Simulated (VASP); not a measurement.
## Ge: single point with PBE

The system is Ge.

```
Ge
1.0
     0.00000    2.88078    2.88078
     2.88078    0.00000    2.88078
     2.88078    2.88078    0.00000
Ge
2
Direct
  0.00000 0.00000 0.00000
  0.25000 0.25000 0.25000
```

```
Program                 : VASP 6.6.1
Task                    : single point
Functional              : PBE
Potentials or basis     : VASP PAW PBE potentials, release 64 (Ge_d)
Cutoff                  : 410 eV
k mesh                  : 12 × 12 × 12
Occupations             : gaussian, width 0.1 eV
Spin                    : no spin polarisation
Dipole correction       : no
k mesh for the DOS      : 18 × 18 × 18
Occupations for the DOS : tetrahedron
Further INCAR settings  : ALGO = Normal; EDIFF = 1e-06
```

```yaml
Valence_electrons_inside_the_program's_atomic_spheres: Ge 12.36
```

Levels at points of the mesh, in eV from the Fermi level:
| k point | band 11 | band 12 | band 13 | band 14 | band 15 | band 16 | band 17 | band 18 |
| --- | --- | --- | --- | --- | --- | --- | --- | --- |
| (0.00, 0.00, 0.00) | -12.37 | -0.45 | 0.00 | 0.00 | 0.00 | 2.53 | 2.53 | 2.53 |
| (0.50, 0.00, 0.00) | -10.41 | -7.36 | -1.32 | -1.32 | 0.03 | 3.72 | 3.72 | 7.10 |
| (0.50, 0.50, 0.00) | -8.69 | -8.69 | -2.89 | -2.89 | 0.82 | 0.82 | 9.07 | 9.07 |

It took 2.4 min on 1 thread of Intel Xeon 8481C, on a shared host, peak memory 0.22 GiB.
